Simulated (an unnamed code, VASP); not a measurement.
Two plane-wave programs on CuO

Contents of INCAR:

```
SYSTEM = CuO
PREC = Accurate
ENCUT = 820
EDIFF = 1E-6
ISMEAR = -1
SIGMA = 0.05
LREAL = .False.
LASPH = .True.
NELM = 120
ALGO = Normal
ISIF = 2
LWAVE = .False.
LCHARG = .False.
GGA = B5
ALDAX = 1.0
AGGAX = 1.0
AGGAC = 1.0
ALDAC = 0.0
NBANDS = 33
GGA_COMPAT = .False.
```

KPOINTS

```
regular mesh
0
Gamma
  10 10 5
  0 0 0
```

POSCAR

```
CuO
1.0
    2.2967863347     -1.6784226623      0.0000000000
    2.2967863347      1.6784226623      0.0000000000
   -0.8429827377      0.0000000000      4.9561566325
Cu O
2 2
Direct
    0.0032000000      0.4968000000      0.0000000000
    0.4968000000      0.0032000000      0.5000000000
    0.5714000000      0.4056000000      0.2537000000
    0.4056000000      0.5714000000      0.7537000000
```

The input input.yaml:

```yaml
crystal:
  lattice:
    - [2.2967863347, -1.6784226623, 0.0]
    - [2.2967863347, 1.6784226623, 0.0]
    - [-0.8429827377, 0.0, 4.9561566325]
  atoms:
    - { symbol: Cu, position: [0.0032, 0.4968, 0.0] }
    - { symbol: Cu, position: [0.4968, 0.0032, 0.5] }
    - { symbol: O, position: [0.5714, 0.4056, 0.2537] }
    - { symbol: O, position: [0.4056, 0.5714, 0.7537] }
hamiltonian:
  xc: blyp
  pseudopotentials: { kind: paw }
kpoints:
  mp_grid: { grid: [10, 10, 5] }
scf:
  occupations: { method: fermi_dirac, width: 0.05 }
output:
  forces: true
  stress: true
  eigenvalues: true
```

Alike in both runs: task single point; functional BLYP; k mesh 10 × 10 × 5; occupations fermi-dirac, width 0.05 eV; no spin polarisation.

|  | VASP | unnamed code |
| --- | --- | --- |
| version | VASP 6.6.1 | unnamed code |
| potentials or method | VASP PAW PBE potentials, release 64 (Cu_sv_GW, O) | unnamed-code PAW |
| plane-wave cutoff (eV) | 820 | 420 |
| valence electrons in the cell | 50 | 50 |

```csv
,VASP,unnamed code,unnamed code less VASP
gap on the k mesh at the Fermi level (eV),none,none,-
pressure (GPa),26.3,26.6,+0.23
"traceless stress, the component that is largest in VASP (GPa)",-3.94,-3.84,+0.094
rms of the force components (eV/Å),0.553,0.532,-0.0206
```

VASP's potentials were made for PBE, not for BLYP. Atom by atom the forces differ by 0.026 eV/Å (rms over components). A gap of «none» marks a metal or a gap that the smearing closes.

Cost of the runs:

- unnamed code: 8 s of wall time on 2 threads of an Arm Neoverse V1, started by `dft run input.yaml --threads 2 --pin off --max-ram 5632MiB --backend cpu --events-out ev --progress --plain --runs-dir out`.

Each run was timed once on a host shared with other jobs, which can slow it. A time includes anything else that the run computed. The unnamed code was a development build.
